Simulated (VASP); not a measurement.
**TiO2: single point with PBE**

Crystal: TiO2.

```
Ti O
1.0
    -1.95900    1.86386    4.75700
     1.86386   -1.95900    4.75700
     1.92115    1.92115   -4.79485
Ti O
2 4
Direct
  0.00000 0.00000 0.00000
  0.75000 0.25000 0.50000
  0.20660 0.20660 0.00000
  0.95660 0.45660 0.50000
  0.54340 0.04340 0.50000
  0.79340 0.79340 0.00000
```

This cell differs from its parent crystal: equal xy, yz and zx shear strains of -2 %.

```
Program                : VASP 6.6.1
Task                   : single point
Functional             : PBE
Potentials or basis    : VASP PAW PBE potentials, release 64 (Ti_sv, O)
Cutoff                 : 520 eV
k mesh                 : 13 × 13 × 13
Occupations            : fermi-dirac, width 0.08 eV
Spin                   : no spin polarisation
Dipole correction      : no
Further INCAR settings : ALGO = Normal; EDIFF = 1e-06; NBANDS = 33
```

```
Pressure               : 6.7 GPa
Largest force          : 0.394 eV/Å
Band gap on the k mesh : 2.14 eV (least direct gap 2.42 eV)
```

Forces on the atoms (eV/Å):
```
Ti   0.074 -0.074  0.000
Ti  -0.074  0.074  0.000
O   -0.039  0.157  0.359
O    0.157 -0.039  0.359
O    0.039 -0.157 -0.359
O   -0.157  0.039 -0.359
```

Stress tensor (GPa, compression positive):
```
5.32 1.12 1.96
1.12 5.32 1.96
1.96 1.96 9.53
```

Levels at points of the mesh, in eV from the valence-band top:
```tsv
k point	band 20	band 21	band 22	band 23	band 24	band 25	band 26	band 27	band 28	band 29
(0.00, 0.00, 0.00)	-0.80	-0.72	-0.64	-0.52	-0.36	2.14	2.89	4.06	4.07	4.11
```

Wall time 19 min on 4 MPI ranks on Oxide Virtual Turin-like Processor, on a shared host, peak memory 1 GiB a rank.

Caveat: the cell differs from its parent crystal (equal xy, yz and zx shear strains of -2 %); the cell stands under pressure. A k mesh can miss the band edges.
